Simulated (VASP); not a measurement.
**Al3FeCo2: relaxation of cell and atoms with PBE**

Al3FeCo2:

```
CELL_PARAMETERS angstrom
-2.02210 3.47889 -0.02029
0.01553 -0.01971 4.83164
6.04091 3.46424 0.00508
ATOMIC_POSITIONS crystal
Al 0.00832 0.98472 0.98796
Al 0.48410 0.97586 0.50909
Al 0.04230 0.32922 0.33799
Al 0.45966 0.33863 0.81677
Al 0.48792 0.66450 0.18787
Al 0.95265 0.67740 0.64086
Fe 0.02461 0.49625 0.02256
Fe 0.49609 0.50841 0.49521
Co 0.52541 0.16573 0.15008
Co 0.04432 0.18574 0.67605
Co 0.98296 0.83421 0.32699
Co 0.49166 0.83934 0.84858
```

```
Program                : VASP 6.6.1
Task                   : relaxation of cell and atoms
Functional             : PBE
Potentials or basis    : VASP PAW PBE potentials, release 64 (Al, Fe, Co)
Cutoff                 : 600 eV
k mesh                 : 6 × 4 × 4
Occupations            : gaussian, width 0.2 eV
Spin                   : no spin polarisation
Dipole correction      : no
Further INCAR settings : ALGO = Normal; EDIFF = 1e-07; IBRION = 2; EDIFFG = -0.025; NSW = 80; ISIF = 3
```

The relaxed volume is 11.64 Å³/atom, the relaxed cell is a = 4.040 Å, b = 4.944 Å, c = 6.994 Å, α = 90.03°, β = 90.00°, γ = 90.00° and the space group after relaxing (to 0.1 Å) is P-3m1 (No. 164). The energy gained by relaxing is 184.2 meV/atom and the ionic steps are 14. The pressure after relaxing is 0.0 GPa, the largest force after relaxing is 0.017 eV/Å and the band gap on the k mesh is zero (bands 35 and 36 overlap by 1.34 eV).

Forces in eV/Å, atoms in the order of the input:
```
Al   0.002 -0.007 -0.015
Al  -0.001  0.000 -0.001
Al  -0.004 -0.013  0.010
Al   0.004  0.002 -0.009
Al  -0.001  0.002  0.014
Al   0.000 -0.009 -0.011
Fe   0.002  0.011  0.002
Fe   0.004  0.014  0.001
Co  -0.001  0.008  0.001
Co  -0.005  0.000  0.006
Co   0.001 -0.001  0.000
Co   0.000 -0.007  0.002
```

Step by step:
```csv
step,energy change (eV),largest force (eV/Å),pressure (GPa),volume (Å³)
1,0.0000,4.5329,12.43,135.38
2,-1.3035,0.8482,-12.78,153.22
3,-1.5273,1.2796,-7.18,147.39
4,-2.0336,0.8299,0.49,139.71
5,-2.0531,0.7022,2.72,137.97
6,-2.1741,0.4266,0.42,139.46
7,-2.1790,0.4289,-0.07,139.83
8,-2.2019,0.1591,-0.13,139.81
9,-2.2043,0.1225,-0.12,139.81
10,-2.2082,0.0668,0.12,139.61
11,-2.2088,0.0491,0.26,139.50
12,-2.2095,0.0327,-0.25,139.90
13,-2.2096,0.0344,-0.20,139.85
14,-2.2099,0.0169,0.03,139.68
```

Final structure:
```
Al Fe Co
1.0
    -2.01994    3.49849    0.00044
    -0.00092   -0.00105    4.94414
     6.05678    3.49666   -0.00154
Al Fe Co
6 2 4
Direct
  0.00022 0.00034 0.00007
  0.49996 0.99996 0.50001
  0.00013 0.33383 0.33349
  0.49990 0.33449 0.83322
  0.49987 0.66542 0.16662
  0.00025 0.66611 0.66670
  0.99976 0.50008 0.99994
  0.49990 0.49998 0.49987
  0.49991 0.16556 0.16657
  0.99990 0.16574 0.66671
  0.99995 0.83407 0.33334
  0.50026 0.83441 0.83346
```

Levels at points of the mesh, in eV from the Fermi level:
```tsv
k point	band 34	band 35	band 36	band 37	band 38	band 39
(0.00, 0.00, 0.00)	-0.24	-0.24	-0.18	0.39	1.49	1.87
(0.50, 0.00, 0.00)	-0.57	-0.48	-0.48	0.86	0.86	0.90
(0.00, 0.50, 0.00)	0.41	0.41	0.81	1.61	1.96	2.85
(0.50, 0.50, 0.00)	-0.41	-0.02	-0.02	0.69	0.69	1.03
(0.00, 0.00, 0.50)	-0.32	0.01	0.01	0.85	0.85	0.93
(0.50, 0.00, 0.50)	-0.65	-0.50	-0.50	0.39	0.39	1.49
(0.00, 0.50, 0.50)	-0.08	0.37	0.37	1.34	1.35	2.14
(0.50, 0.50, 0.50)	-0.52	-0.14	-0.14	0.81	0.81	1.62
```

Run time: 80 min on 1 thread of Intel(R) Xeon(R) Platinum 8488C (Sapphire Rapids) (shared host), peak memory 0.52 GiB.

Caveat: the run has no spin polarisation. Spin polarisation is off, so any magnetic state and its effect on volume and gap are missing.
